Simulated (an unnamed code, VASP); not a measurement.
## WS2: VASP beside the unnamed code

File INCAR:

```
  ALGO = Normal
  DIPOL = 0.5 0.5 0.292
  EDIFF = 1E-6
  ENCUT = 520
  GGA = PE
  IDIPOL = 3
  ISIF = 2
  ISMEAR = -1
  LASPH = True
  LCHARG = False
  LDIPOL = True
  LREAL = False
  LWAVE = False
  NBANDS = 20
  NELM = 60
  PREC = Accurate
  SIGMA = 0.02
```

The input KPOINTS:

```
k-points
0
Gamma
  12 12 1
```

POSCAR

```
WS2
1.0
    3.0212968337      0.0000000000      0.0000000000
   -1.5106484168      2.6165198104      0.0000000000
    0.0000000000      0.0000000000     30.8325707176
W S
1 2
Direct
    0.3333333333      0.6666666667      0.2918991116
    0.6666666667      0.3333333333      0.3443367190
    0.6666666667      0.3333333333      0.2394615041
```

Input for the unnamed code:

```yaml
crystal:
  lattice:
    - [3.0212968337, 0.0, 0.0]
    - [-1.5106484168, 2.6165198104, 0.0]
    - [0.0, 0.0, 30.8325707176]
  atoms:
    - { symbol: W, position: [0.3333333333, 0.6666666667, 0.2918991116] }
    - { symbol: S, position: [0.6666666667, 0.3333333333, 0.344336719] }
    - { symbol: S, position: [0.6666666667, 0.3333333333, 0.2394615041] }
  periodic: [true, true, false]
kpoints:
  mp_grid: { grid: [12, 12, 1] }
  band_path:
    path:
      - [0.0, 0.0, 0.0]
      - [0.5, 0.0, 0.0]
      - [0.3333333333, 0.3333333333, 0.0]
      - [0.166667, 0.169271, 0.0]
    npoints: 1
hamiltonian:
  xc: pbe
scf:
  occupations: { method: fermi_dirac, width: 0.02 }
  n_extra_bands: 4
output:
  forces: true
  stress: true
  eigenvalues: true
```

Change from the starting cell: hydrostatic strain -5.0%.

Alike in both runs: task single point; functional PBE; k mesh 12 × 12 × 1; occupations fermi-dirac, width 0.02 eV; no spin polarisation.

```csv
,VASP,unnamed code
version,VASP 6.6.1,unnamed code
potentials or method,"VASP PAW PBE potentials, release 64 (W_sv, S)","plane waves, PAW"
plane-wave cutoff (eV),520,420
valence electrons in the cell,26,26
```

|  | VASP | unnamed code | unnamed code less VASP |
| --- | --- | --- | --- |
| gap on the k mesh at the Fermi level (eV) | 1.76 | 1.76 | +0.001 |
| rms of the force components (eV/Å) | 0.166 | 0.164 | -0.0021 |

Atom by atom the forces differ by 0.002 eV/Å (rms over components). The functional is the same, so the differences come from potentials, cutoffs and numerics.

Spin-orbit coupling is off throughout.

Cost of the runs:

- unnamed code: 3.4 s of wall time on 4 threads of an Arm Neoverse V2, started by `dft run input.yaml --threads 4 --pin off --max-ram 5529MiB --backend cpu --events-out ev --progress --plain --runs-dir out`.

Each run was timed once on a host shared with other jobs, which can slow it. A run may also have computed things that aren't shown. The unnamed code was a development build. These times show the scale of the cost.
